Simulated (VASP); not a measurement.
# Pt in VASP: single point with PBEsol

Aim: the single point of Pt with PBEsol.

Everything below comes from runs of VASP 6.6.1. Logs are shortened: lines on timing, memory, paths and dates and some standing lists are left out, and cuts for length are marked.

### 1 The cell of the first run

The cell holds a slab with vacuum, 5 atoms: a = 2.772 Å, b = 3.920 Å, c = 21.543 Å, α = 90.00°, β = 90.00°, γ = 90.00°.

### 2 Single point, PBEsol

File POSCAR:

```
Pt
1.0
    2.7716650196      0.0000000000      0.0000000000
    0.0000000000      3.9197262610      0.0000000000
    0.0000000000      0.0000000000     21.5433000000
Pt
5
Direct
    0.0000000000      0.0000000000      0.3713444543
    0.5000000000      0.5000000000      0.4356722270
    0.0000000000      0.0000000000      0.5000000000
    0.5000000000      0.5000000000      0.5643277730
    0.0000000000      0.0000000000      0.6286555457
```

File INCAR.step1:

```
PREC = Accurate
ENCUT = 520
EDIFF = 1E-6
ISMEAR = -1
SIGMA = 0.1
LREAL = False
LASPH = True
NELM = 80
ALGO = Normal
ISIF = 2
LWAVE = False
LCHARG = True
LMAXMIX = 4
LDIPOL = True
IDIPOL = 3
DIPOL = 0.5 0.5 0.500
GGA = PS
NBANDS = 33
```

File KPOINTS.step1:

```
regular mesh
0
Gamma
  12 9 1
```

File INCAR.step2:

```
PREC = Accurate
ENCUT = 520
EDIFF = 1E-6
ISMEAR = -5
SIGMA = 0.1
LREAL = False
LASPH = True
NELM = 80
ALGO = Normal
ISIF = 2
LWAVE = False
LCHARG = False
LMAXMIX = 4
LDIPOL = True
IDIPOL = 3
DIPOL = 0.5 0.5 0.500
GGA = PS
LORBIT = 11
NBANDS = 33
NEDOS = 2001
ICHARG = 11
```

File KPOINTS.step2:

```
regular mesh
0
Gamma
  18 14 1
```

Potentials or basis: VASP PAW PBE potentials, release 64 (Pt).

Run with:

```bash
$ cat potpaw_PBE.64/Pt/POTCAR > POTCAR
$ cp INCAR.step1 INCAR
$ cp KPOINTS.step1 KPOINTS
$ mpirun -np 1 vasp_std > vasp.out
$ cp INCAR.step2 INCAR
$ cp KPOINTS.step2 KPOINTS
$ mpirun -np 1 vasp_std > vasp.out
```

OUTCAR:

```text
PREC = Accurate
   ENCUT = 520
   EDIFF = 1E-6
   ISMEAR = -5
   LREAL = False
   LASPH = True
   NELM = 80
   ISIF = 2
   GGA = PS
   LORBIT = 11
   ICHARG = 11

 ion  position               nearest neighbor table
   1  0.000  0.000  0.371-   2 2.77   2 2.77   2 2.77   2 2.77   3 2.77
   2  0.500  0.500  0.436-   1 2.77   1 2.77   1 2.77   1 2.77   3 2.77   3 2.77   3 2.77   3 2.77
                             4 2.77
   3  0.000  0.000  0.500-   1 2.77   5 2.77   4 2.77   2 2.77   2 2.77   4 2.77   2 2.77   4 2.77
                             2 2.77   4 2.77
   4  0.500  0.500  0.564-   5 2.77   5 2.77   5 2.77   5 2.77   3 2.77   3 2.77   3 2.77   3 2.77
                             2 2.77
   5  0.000  0.000  0.629-   4 2.77   4 2.77   4 2.77   4 2.77   3 2.77

  LATTYP: Found a simple orthorhombic cell.
 ALAT       =     2.7716650196
 B/A-ratio  =     1.4142135623
 C/A-ratio  =     7.7726925323

  Lattice vectors:

 A1 = (   2.7716650196,   0.0000000000,   0.0000000000)
 A2 = (   0.0000000000,   3.9197262610,   0.0000000000)
 A3 = (   0.0000000000,   0.0000000000,  21.5433000000)

Analysis of symmetry for initial positions (statically):
=====================================================================
 Subroutine PRICEL returns:
 Original cell was already a primitive cell.

 Routine SETGRP: Setting up the symmetry group for a
 simple orthorhombic supercell.

 Subroutine GETGRP returns: Found  8 space group operations
 (whereof  8 operations were pure point group operations)
 out of a pool of  8 trial point group operations.

The static configuration has the point symmetry D_2h.

Analysis of symmetry for dynamics (positions and initial velocities):
=====================================================================
 Subroutine PRICEL returns:
 Original cell was already a primitive cell.

 Routine SETGRP: Setting up the symmetry group for a
 simple orthorhombic supercell.

 Subroutine GETGRP returns: Found  8 space group operations
 (whereof  8 operations were pure point group operations)
 out of a pool of  8 trial point group operations.

The dynamic configuration has the point symmetry D_2h.

 Subroutine INISYM returns: Found  8 space group operations
 (whereof  8 operations are pure point group operations),
 and found     1 'primitive' translations

----------------------------------------------------------------------------------------

[... 116 lines left out ...]
   EFERMI_NEDOS =   21; number of points for ismear=-14 and -15
   IALGO  =     38    algorithm
   IMIX   =      4    mixing-type and parameters
     AMIX     =   0.40;   BMIX     =  1.00
     AMIX_MAG =   1.60;   BMIX_MAG =  1.00
  volume/ion in A,a.u.               =      46.81       315.89
  Fermi-wavevector in a.u.,A,eV,Ry     =   0.978653  1.849385 13.031131  0.957761
  Thomas-Fermi vector in A             =   2.109445
   LORBIT       =     11    0 simple, 1 ext, 2 COOP (PROOUT), +10 PAW based schemes
   GGA     = PS    functional components
   LHFCALC =     F    Hartree Fock is set to
   AEXX    =    0.0000 exact exchange contribution
   IVDW    =     0    specifies the selected vdW correction
   LEPSILON=     F    determine dielectric tensor
   LRPA    =     F    only Hartree local field effects (RPA)
 non-spin polarized calculation
 Fermi weights with tetrahedron method with Bloechl corrections
  energy-cutoff  :      520.00
  volume of cell :      234.05
 maximum number of plane-waves:      6360
 NGX is ok and might be reduce to    24

 number of electron      49.9999999 magnetization

 dipolmoment           0.000000      0.000000     -0.000000 electrons x Angstroem

 Free energy of the ion-electron system (eV)
  ---------------------------------------------------
  ext. energy  EPLUGINS =         0.00000000
  ---------------------------------------------------
  free energy    TOTEN  =       -31.49209869 eV

  energy without entropy =      -31.49209869  energy(sigma->0) =      -31.49209869

 E-fermi :  -0.1485     XC(G=0):  -5.3263

 val. band max:       -0.1225147381   @ k =   0.0000   0.5000   0.0000
 cond. band min:      -0.1863016953   @ k =   0.3889   0.3571   0.0000
 fundamental gap:     -0.0637869572
 Fermi energy:        -0.1485300580

 k-point     1 :       0.0000    0.0000    0.0000
  band No.  band energies     occupation
      1      -9.4773      2.00000
      2      -7.3416      2.00000
      3      -6.6744      2.00000
      4      -6.1173      2.00000
      5      -5.6452      2.00000
      6      -5.2506      2.00000
[... 853 lines left out ...]
     32       5.7274      0.00000
     33       6.1812      0.00000

 [... further k-points ...]

------------------------ aborting loop because EDIFF is reached ----------------------------------------

 vacuum level on the upper side and lower side of the slab       (xc-potential included)        -0.106        -0.106

  FORCE on cell =-STRESS in cart. coord.  units (eV):
  Direction    XX          YY          ZZ          XY          YZ          ZX
  --------------------------------------------------------------------------------------
  -------------------------------------------------------------------------------------
  Total       -8.8000859     -6.2700087     -4.8272494      0.0000000      0.0000000      0.0000000
  in kB      -60.2405300    -42.9210181    -33.0446846      0.0000000      0.0000000      0.0000000
  external PRESSURE =     -45.4020776 kB  Pullay stress =       0.0000000 kB

 VOLUME and BASIS-vectors are now :
 -----------------------------------------------------------------------------
  energy-cutoff  :      520.00
  volume of cell :      234.05
      direct lattice vectors                 reciprocal lattice vectors
     2.771665020  0.000000000  0.000000000     0.360793961  0.000000000  0.000000000
     0.000000000  3.919726261  0.000000000     0.000000000  0.255119856  0.000000000
     0.000000000  0.000000000 21.543300000     0.000000000  0.000000000  0.046418144

 POSITION                                       TOTAL-FORCE (eV/Angst)
 -----------------------------------------------------------------------------------
      0.00000      0.00000      7.99998         0.000000     -0.000000      0.992668
      1.38583      1.95986      9.38582        -0.000000      0.000000     -1.051682
      0.00000      0.00000     10.77165         0.000000     -0.000000      0.000000
      1.38583      1.95986     12.15748         0.000000      0.000000      1.051682
      0.00000      0.00000     13.54332         0.000000     -0.000000     -0.992668
 -----------------------------------------------------------------------------------
    total drift:                                0.000000      0.000000     -0.000000

  FREE ENERGIE OF THE ION-ELECTRON SYSTEM (eV)
  ---------------------------------------------------
  free  energy   TOTEN  =       -31.4920986850 eV

  energy  without entropy=      -31.4920986850  energy(sigma->0) =      -31.49209869

 vacuum level on the upper side and lower side of the slab         5.147         5.147

 total charge

# of ion       s       p       d       tot
------------------------------------------
    1        0.603   0.358   8.076   9.036
    2        0.627   0.571   7.974   9.172
    3        0.631   0.610   8.007   9.247
    4        0.627   0.571   7.974   9.172
    5        0.603   0.358   8.076   9.036
--------------------------------------------------
tot          3.091   2.467  40.106  45.664
```

Wall time 6.8 min (1 thread of Intel Xeon 6975P-C (Granite Rapids), shared host); peak memory 0.6 GiB.

What came out:

```yaml
Valence_electrons_inside_the_program's_atomic_spheres: Pt 9.04, 9.17, 9.25 (each value once)
```

Levels at points of the mesh, in eV from the Fermi level:
```tsv
k point	band 22	band 23	band 24	band 25	band 26	band 27	band 28	band 29	band 30	band 31
(0.00, 0.00, 0.00)	-0.97	-0.72	-0.30	-0.12	-0.06	-0.06	0.44	1.86	3.63	4.38
(0.50, 0.00, 0.00)	-0.04	0.22	0.27	0.37	2.04	2.20	2.40	2.41	2.53	5.23
(0.00, 0.50, 0.00)	-0.57	-0.33	-0.31	-0.12	0.03	0.07	0.23	0.29	0.49	1.87
(0.50, 0.50, 0.00)	0.08	0.11	0.22	0.27	1.28	1.59	4.46	4.97	5.61	5.76
```

Caveat: the PAW data sets were made with another functional, which shifts forces and pressure a little; spin-orbit coupling is left out, which moves the levels of the heavy elements.
